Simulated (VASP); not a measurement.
# ScHCl2 (P6/mmm) in VASP: a series of runs

The runs below take ScHCl2 through relaxation of cell and atoms, single point, with PBE.

Program: VASP 6.6.1. These are calculated values, not measurements. Logs are shortened: lines on timing, memory, paths and dates and some standing lists are left out, and cuts for length are marked.

### 1 The cell of the first run

The structure is hexagonal, space group P6/mmm (No. 191). The conventional cell has a = 4.975 Å, b = 4.975 Å, c = 3.470 Å, α = 90.00°, β = 90.00°, γ = 120.00°. Sc (site symmetry 6/mmm) has 2 H at 1.74 Å within 2.3 Å. Within 2.3 Å of H (site symmetry 6/mmm) lie 2 Sc at 1.74 Å. Cl (site symmetry -6m2) has 3 H at 2.87 Å and 5 Cl at 2.87 to 3.47 Å and 6 Sc at 3.36 Å within 3.8 Å.

The cell was generated, and may not be a known phase.

### 2 Relaxation of cell and atoms, PBE

INCAR reads:

```
ALGO     = Normal         # electronic algorithm
EDIFF    = 1E-7           # SCF threshold, eV
EDIFFG   = -0.01          # ionic threshold
ENCUT    = 500            # plane-wave cutoff, eV
GGA      = PE             # functional
GGA_COMPAT= False        
IBRION   = 2              # ionic algorithm
ISIF     = 3              # what is computed and relaxed
ISMEAR   = 0              # smearing method
LASPH    = True           # aspherical terms in the spheres
LCHARG   = False          # write CHGCAR
LREAL    = False          # projectors in reciprocal space
LWAVE    = False          # write WAVECAR
NELM     = 120            # most SCF steps
NELMIN   = 4            
NSW      = 100            # ionic steps
PREC     = Accurate       # precision mode
SIGMA    = 0.02           # smearing width, eV
```

KPOINTS reads:

```
k-points
0
Gamma
  6 6 8
```

POSCAR reads:

```
ScHCl2
1.0
    4.9747056248      0.0000000034      0.0000000000
   -2.4873528153      4.3082214458      0.0000000000
    0.0000000000      0.0000000000      3.4700634077
Sc H Cl
1 1 2
Direct
    0.0000000000      0.0000000000      0.5000000000
    0.0000000000      0.0000000000      0.0000000000
    0.3333333333      0.6666666667      0.0000000000
    0.6666666667      0.3333333333      0.0000000000
```

Potentials or basis: VASP PAW PBE potentials, release 64 (Sc_sv, H, Cl).

Command:

```
cat potpaw_PBE.64/Sc_sv/POTCAR potpaw_PBE.64/H/POTCAR potpaw_PBE.64/Cl/POTCAR > POTCAR
mpirun -np 1 vasp_std > vasp.out
```

OUTCAR:

```text
EDIFF = 1E-7
   EDIFFG = -0.01
   ENCUT = 500
   GGA = PE
   IBRION = 2
   ISIF = 3
   ISMEAR = 0
   LASPH = True
   LREAL = False
   NELM = 120
   NELMIN = 4
   NSW = 100
   PREC = Accurate

 ion  position               nearest neighbor table
   1  0.000  0.000  0.500-   2 1.74   2 1.74
   2  0.000  0.000  0.000-   1 1.74   1 1.74
   3  0.333  0.667  0.000-
   4  0.667  0.333  0.000-

  LATTYP: Found a hexagonal cell.
 ALAT       =     4.9747056248
 C/A-ratio  =     0.6975414566

  Lattice vectors:

 A1 = (   4.9747056248,   0.0000000034,   0.0000000000)
 A2 = (  -2.4873528153,   4.3082214458,   0.0000000000)
 A3 = (   0.0000000000,   0.0000000000,   3.4700634077)

Analysis of symmetry for initial positions (statically):
=====================================================================
 Subroutine PRICEL returns:
 Original cell was already a primitive cell.

 Routine SETGRP: Setting up the symmetry group for a
 hexagonal supercell.

 Subroutine GETGRP returns: Found 24 space group operations
 (whereof 24 operations were pure point group operations)
 out of a pool of 24 trial point group operations.

The static configuration has the point symmetry D_6h.

Analysis of symmetry for dynamics (positions and initial velocities):
=====================================================================
 Subroutine PRICEL returns:
 Original cell was already a primitive cell.

 Routine SETGRP: Setting up the symmetry group for a
 hexagonal supercell.

 Subroutine GETGRP returns: Found 24 space group operations
 (whereof 24 operations were pure point group operations)
 out of a pool of 24 trial point group operations.

The dynamic configuration has the point symmetry D_6h.

 Subroutine INISYM returns: Found 24 space group operations
 (whereof 24 operations are pure point group operations),
 and found     1 'primitive' translations

----------------------------------------------------------------------------------------

                                     Primitive cell

  volume of cell :      74.3709

  direct lattice vectors                    reciprocal lattice vectors
     4.974705625  0.000000003  0.000000000     0.201016919  0.116057173  0.000000000
    -2.487352815  4.308221446  0.000000000    -0.000000000  0.232114345  0.000000000
     0.000000000  0.000000000  3.470063408     0.000000000  0.000000000  0.288179172

  length of vectors
     4.974705625  4.974705625  3.470063408     0.232114345  0.232114345  0.288179172

  position of ions in fractional coordinates (direct lattice)
     0.000000000  0.000000000  0.500000000
     0.000000000  0.000000000  0.000000000
     0.333333333  0.666666667  0.000000000
     0.666666667  0.333333333  0.000000000

  ion indices of the primitive-cell ions
   primitive index   ion index
                 1           1
                 2           2
                 3           3
                 4           4

----------------------------------------------------------------------------------------

 KPOINTS: k-points

Automatic generation of k-mesh.
 Grid dimensions read from file:
 generate k-points for:    6    6    8

 Generating k-lattice:

  Cartesian coordinates                     Fractional coordinates (reciprocal lattice)
     0.033502820  0.019342862  0.000000000     0.166666667  0.000000000  0.000000000
    -0.000000000  0.038685724  0.000000000     0.000000000  0.166666667  0.000000000
     0.000000000  0.000000000  0.036022397     0.000000000  0.000000000  0.125000000
[... 61 lines left out ...]
   IBRION =      2    ionic relax: 0-MD 1-quasi-New 2-CG
   NFREE  =      1    steps in history (QN), initial steepest desc. (CG)
   ISIF   =      3    stress and relaxation
   ISYM   =      2    0-nonsym 1-usesym 2-fastsym
   POTIM  = 0.5000    time-step for ionic-motion
   TEBEG  =    0.0;   TEEND  =   0.0 temperature during run
   PSTRESS=    0.0 pullay stress
   NELECT =      26.0000    total number of electrons
   NUPDOWN=      -1.0000    fix difference up-down
   EMIN   =  10.00;   EMAX   =-10.00  energy-range for DOS
   EFERMI =   0.00;   METHOD = LEGACY
   ISMEAR =     0;   SIGMA  =   0.02  broadening in eV -4-tet -1-fermi 0-gaus
   EFERMI_NEDOS =   21; number of points for ismear=-14 and -15
   IALGO  =     38    algorithm
   IMIX   =      4    mixing-type and parameters
     AMIX     =   0.40;   BMIX     =  1.00
     AMIX_MAG =   1.60;   BMIX_MAG =  1.00
  volume/ion in A,a.u.               =      18.59       125.47
  Fermi-wavevector in a.u.,A,eV,Ry     =   1.153272  2.179368 18.096236  1.330036
  Thomas-Fermi vector in A             =   2.289917
   LORBIT       =      0    0 simple, 1 ext, 2 COOP (PROOUT), +10 PAW based schemes
   GGA     = PE    functional components
   LHFCALC =     F    Hartree Fock is set to
   AEXX    =    0.0000 exact exchange contribution
   IVDW    =     0    specifies the selected vdW correction
   LEPSILON=     F    determine dielectric tensor
   LRPA    =     F    only Hartree local field effects (RPA)
 conjugate gradient relaxation of ions
 non-spin polarized calculation
 Gauss-broadening in eV      SIGMA  =   0.02
  energy-cutoff  :      500.00
  volume of cell :       74.37
 maximum number of plane-waves:      1902
   NGX = 19   NGY = 19   NGZ = 13

--------------------------------------- Ionic step        1  -------------------------------------------

 number of electron      26.0000008 magnetization

 Free energy of the ion-electron system (eV)
  ---------------------------------------------------
  ext. energy  EPLUGINS =         0.00000000
  ---------------------------------------------------
  free energy    TOTEN  =       -15.63102362 eV

  energy without entropy =      -15.63102362  energy(sigma->0) =      -15.63102362

------------------------ aborting loop because EDIFF is reached ----------------------------------------

  FORCE on cell =-STRESS in cart. coord.  units (eV):
  Direction    XX          YY          ZZ          XY          YZ          ZX
  --------------------------------------------------------------------------------------
  -------------------------------------------------------------------------------------
  Total       -0.0321633     -0.0321633      0.0645328     -0.0000000      0.0000000     -0.0000000
  in kB       -0.6928974     -0.6928974      1.3902349     -0.0000000      0.0000000     -0.0000000
  external PRESSURE =       0.0014800 kB  Pullay stress =       0.0000000 kB

 VOLUME and BASIS-vectors are now :
 -----------------------------------------------------------------------------
  energy-cutoff  :      500.00
  volume of cell :       74.37
      direct lattice vectors                 reciprocal lattice vectors
     4.974705625  0.000000003  0.000000000     0.201016919  0.116057173  0.000000000
    -2.487352815  4.308221446  0.000000000    -0.000000000  0.232114345  0.000000000
     0.000000000  0.000000000  3.470063408     0.000000000  0.000000000  0.288179172

 POSITION                                       TOTAL-FORCE (eV/Angst)
 -----------------------------------------------------------------------------------
      0.00000      0.00000      1.73503         0.000000      0.000000     -0.000000
      0.00000      0.00000      0.00000        -0.000000      0.000000     -0.000000
     -0.00000      2.87215      0.00000        -0.000000     -0.000000      0.000000
      2.48735      1.43607      0.00000         0.000000      0.000000     -0.000000
 -----------------------------------------------------------------------------------
    total drift:                                0.000000      0.000000      0.000000

  FREE ENERGIE OF THE ION-ELECTRON SYSTEM (eV)
  ---------------------------------------------------
  free  energy   TOTEN  =       -15.6310236198 eV

  energy  without entropy=      -15.6310236198  energy(sigma->0) =      -15.63102362

--------------------------------------- Ionic step        2  -------------------------------------------

 number of electron      26.0000009 magnetization

 Free energy of the ion-electron system (eV)
  ---------------------------------------------------
  ext. energy  EPLUGINS =         0.00000000
  ---------------------------------------------------
  free energy    TOTEN  =       -15.63104939 eV

  energy without entropy =      -15.63104939  energy(sigma->0) =      -15.63104939

 E-fermi :   2.9189     XC(G=0):  -9.1906

 val. band max:        2.7894182420   @ k =   0.3333   0.3333   0.5000
 cond. band min:       3.6154021434   @ k =   0.0000   0.0000   0.5000
 fundamental gap:      0.8259839014
 Fermi energy:         2.9188622060

 k-point     1 :       0.0000    0.0000    0.0000
  band No.  band energies     occupation
      1     -48.3134      2.00000
      2     -26.9691      2.00000
      3     -26.9691      2.00000
      4     -26.5623      2.00000
      5     -12.4734      2.00000
      6     -10.6990      2.00000
[... 457 lines left out ...]
      4     -26.7168      2.00000
      5     -11.8560      2.00000
      6     -10.8995      2.00000
[... 9 lines left out ...]
     16       4.1744      0.00000
     17       4.1966      0.00000

 [... further k-points ...]

------------------------ aborting loop because EDIFF is reached ----------------------------------------

  FORCE on cell =-STRESS in cart. coord.  units (eV):
  Direction    XX          YY          ZZ          XY          YZ          ZX
  --------------------------------------------------------------------------------------
  -------------------------------------------------------------------------------------
  Total        0.0029941      0.0029941     -0.0260917      0.0000000      0.0000000      0.0000000
  in kB        0.0645012      0.0645012     -0.5620934      0.0000000      0.0000000      0.0000000
  external PRESSURE =      -0.1443636 kB  Pullay stress =       0.0000000 kB

 VOLUME and BASIS-vectors are now :
 -----------------------------------------------------------------------------
  energy-cutoff  :      500.00
  volume of cell :       74.37
      direct lattice vectors                 reciprocal lattice vectors
     4.972775881  0.000000003 -0.000000000     0.201094926  0.116102210 -0.000000000
    -2.486387943  4.306550238  0.000000000    -0.000000000  0.232204420 -0.000000000
     0.000000000  0.000000000  3.472764187     0.000000000 -0.000000000  0.287955054

 POSITION                                       TOTAL-FORCE (eV/Angst)
 -----------------------------------------------------------------------------------
      0.00000      0.00000      1.73638        -0.000000      0.000000     -0.000000
      0.00000      0.00000      3.47276        -0.000000      0.000000     -0.000000
     -0.00000      2.87103      0.00000        -0.000000      0.000000      0.000000
      2.48639      1.43552      3.47276         0.000000     -0.000000     -0.000000
 -----------------------------------------------------------------------------------
    total drift:                                0.000000     -0.000000      0.000000

  FREE ENERGIE OF THE ION-ELECTRON SYSTEM (eV)
  ---------------------------------------------------
  free  energy   TOTEN  =       -15.6310493894 eV

  energy  without entropy=      -15.6310493894  energy(sigma->0) =      -15.63104939

 reached required accuracy - stopping structural energy minimisation
```

Wall time 1.8 min (1 thread of Intel Xeon (Emerald Rapids), shared host); peak memory 0.21 GiB.

What came out:

```
Free energy               : -15.6310 eV
Energy gained by relaxing : 0.0 meV/atom
Ionic steps               : 2
Pressure after relaxing   : 0.0 GPa
Band gap on the k mesh    : 0.83 eV (least direct gap 1.20 eV)
```

Final structure:
```
CELL_PARAMETERS angstrom
4.97278 0.00000 0.00000
-2.48639 4.30655 0.00000
0.00000 0.00000 3.47276
ATOMIC_POSITIONS crystal
Sc 0.00000 0.00000 0.50000
H 0.00000 0.00000 0.00000
Cl 0.33333 0.66667 0.00000
Cl 0.66667 0.33333 0.00000
```

A k mesh can miss the band edges.

### 3 Single point, PBE

INCAR reads:

```
  ALGO = Normal
  EDIFF = 1E-6
  ENCUT = 500
  GGA = PE
  GGA_COMPAT = F
  ISIF = 2
  ISMEAR = 0
  LASPH = T
  LCHARG = F
  LREAL = F
  LWAVE = F
  NBANDS = 21
  NELM = 120
  PREC = Accurate
  SIGMA = 0.02
```

KPOINTS is that of step 2.

POSCAR is that of step 2.

Potentials or basis: VASP PAW PBE potentials, release 64 (Sc_sv, H, Cl).

Command:

```
cat potpaw_PBE.64/Sc_sv/POTCAR potpaw_PBE.64/H/POTCAR potpaw_PBE.64/Cl/POTCAR > POTCAR
mpirun -np 1 vasp_std > vasp.out
```

Run time: 39 s. Hardware: 1 thread of Intel Xeon (Emerald Rapids), shared host; peak memory 0.21 GiB.

It converged, with:

| Item | Value |
| --- | --- |
| Free energy | -15.6310 eV |
| Pressure | 0.0 GPa |
| Band gap on the k mesh | 0.83 eV (least direct gap 1.20 eV) |

Stress tensor (GPa, compression positive):
```
-0.08  0.00  0.00
 0.00 -0.08  0.00
 0.00  0.00  0.13
```

Levels at points of the mesh, in eV from the valence-band top:
```
           k point  band 11  band 12  band 13  band 14  band 15  band 16
(0.00, 0.00, 0.00)    -1.71    -1.71    -0.79     1.41     1.47     1.47
(0.50, 0.00, 0.00)    -1.60    -1.26    -0.94     0.98     1.61     1.62
(0.00, 0.00, 0.50)    -1.92    -1.85    -1.85     0.83     0.83     1.69
(0.50, 0.00, 0.50)    -1.43    -0.57    -0.36     1.09     1.16     1.23
```

A k mesh can miss the band edges.

[end of part 1 of 2]
